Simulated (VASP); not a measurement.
A run of VASP 6.6.1:

File POSCAR:

```
LiAl15HN16
1.0
    6.2595139128      0.0000000578      0.0000000000
   -3.1297570064      5.4208980350      0.0000000000
    0.0000000000      0.0000000000     10.0348065929
Al Li N H
15 1 16 1
Direct
    0.3278852461      0.1709487830      0.2427576860
    0.3305675107      0.1682952497      0.7506007914
    0.1637852407      0.3350693997      0.9961476566
    0.3297331464      0.6664402803      0.2547798633
    0.1546838356      0.8157683090      0.5046182091
    0.3300276967      0.6607137961      0.7488475315
    0.1645838975      0.8334003053      1.0003299583
    0.8323907505      0.1690746238      0.2546820513
    0.6836175165      0.3445480126      0.5046914459
    0.8379262837      0.1686288442      0.7489243596
    0.6655134019      0.3343742011      1.0003227209
    0.8305928467      0.6681871725      0.2507664725
    0.6611702914      0.8376185900      0.4998169596
    0.8304185725      0.6685909171      0.7518420891
    0.6634601366      0.8353015466      1.0013589272
    0.1682756696      0.3304595718      0.5032060865
    0.3504644320      0.1486433810      0.4319395423
    0.1639013169      0.3350768490      0.1872089631
    0.3315931307      0.1673345487      0.9423806769
    0.1679970456      0.3305463812      0.7016682659
    0.3354844403      0.6802517781      0.4386056655
    0.1636474799      0.8325560204      0.1887295781
    0.3312163569      0.6714227769      0.9408168021
    0.1647534818      0.8311176749      0.6928088887
    0.8183909240      0.1631936456      0.4385299048
    0.6662377047      0.3351000297      0.1887179463
    0.8273646122      0.1675693306      0.9408520369
    0.6678950857      0.3342284702      0.6928337313
    0.8290051041      0.6700510932      0.4404117050
    0.6655484157      0.8332551402      0.1897895908
    0.8295203446      0.6693624695      0.9409427523
    0.6660720714      0.8325302798      0.6918974063
    0.4454247283      0.0544919778      0.4048553009
```

The input INCAR.step1:

```
  PREC = Accurate
  ENCUT = 650
  EDIFF = 1E-5
  ISMEAR = -1
  SIGMA = 0.01
  LREAL = Auto
  LASPH = True
  NELM = 120
  ALGO = Normal
  ISIF = 2
  LWAVE = True
  LCHARG = False
  NBANDS = 86
  GGA = PE
  NELECT = 130.0
  GGA_COMPAT = False
  ISYM = -1
```

The input INCAR.step2:

```
  PREC = Accurate
  ENCUT = 650
  EDIFF = 1E-6
  ISMEAR = -1
  SIGMA = 0.01
  LREAL = Auto
  LASPH = True
  NELM = 120
  ALGO = Normal
  ISIF = 2
  LWAVE = False
  LCHARG = False
  GGA = PE
  LHFCALC = True
  HFSCREEN = 0.2079
  PRECFOCK = Fast
  NBANDS = 86
  ISTART = 1
  NELECT = 130.0
  GGA_COMPAT = False
  ISYM = -1
```

File KPOINTS:

```
explicit points
1
Reciprocal
  0.25000000   0.25000000   0.25000000 1
```

Potentials or basis: VASP PAW PBE potentials, release 64 (Al, Li_sv, N, H).

Command:

```bash
$ cat potpaw_PBE.64/Al/POTCAR potpaw_PBE.64/Li_sv/POTCAR potpaw_PBE.64/N/POTCAR potpaw_PBE.64/H/POTCAR > POTCAR
$ cp INCAR.step1 INCAR
$ mpirun -np 1 vasp_std > vasp.out
$ cp INCAR.step2 INCAR
$ mpirun -np 1 vasp_std > vasp.out
```

Hardware: 1 thread of AMD EPYC 7R43 64-Core Processor (Zen 3) (shared host).

Question: Estimate the wall time of this run.

Answer: It took 6.4 min on 1 thread of AMD EPYC 7R43 64-Core Processor (Zen 3), with other jobs on the host, peak memory 0.69 GiB. Counts: k points 1.
